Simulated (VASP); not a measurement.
Here is a VASP 6.6.1 calculation.

INCAR

```
SYSTEM = CdI2
PREC = Accurate ; ENCUT = 500
EDIFF = 1E-6 ; ISMEAR = 0
SIGMA = 0.01 ; LREAL = .False.
LASPH = .True. ; NELM = 120
ALGO = Normal ; ISIF = 2
LWAVE = .False. ; LCHARG = .True.
GGA = PS ; LELF = .True.
LVHAR = .True. ; NBANDS = 20
GGA_COMPAT = .False.
```

KPOINTS

```
Automatic mesh
0
Gamma
  6 6 4
  0 0 0
```

The input POSCAR:

```
CdI2
1.0
    4.1361963501      0.0000000000      0.0000000000
   -2.0680981751      3.5820511142      0.0000000000
    0.0000000000      0.0000000000      7.0823673290
Cd I
1 2
Direct
    0.0000000000      0.0000000000      0.0000000000
    0.3333333333      0.6666666667      0.2459738051
    0.6666666667      0.3333333333      0.7540261949
```

Potentials or basis: VASP PAW PBE potentials, release 64 (Cd, I).

The run is started by

```console
$ cat potpaw_PBE.64/Cd/POTCAR potpaw_PBE.64/I/POTCAR > POTCAR
$ mpirun -np 1 vasp_std > vasp.out
```

(1) What does it give for the band gap on the k mesh?

(2) Estimate the largest force.

(3) What does it give for the pressure?

Answers

(1) 2.17 eV (least direct gap 2.56 eV).

(2) 0.029 eV/Å.

(3) 0.9 GPa.

Caveat: the cell differs from its parent crystal (in-plane strain -0.02, then relaxed in part); the PAW data sets were made with another functional, which shifts forces and pressure a little; spin-orbit coupling is left out, which moves the levels of the heavy elements; this functional lacks dispersion, which binds layers or chains, so the pressure and a relaxed spacing across them are unreliable.

Timing: the PBEsol single point behind this (3 atoms in its input) took 74 s (wall time) on one MPI rank of Intel Xeon 8259CL. The host was shared, so the time is rough.
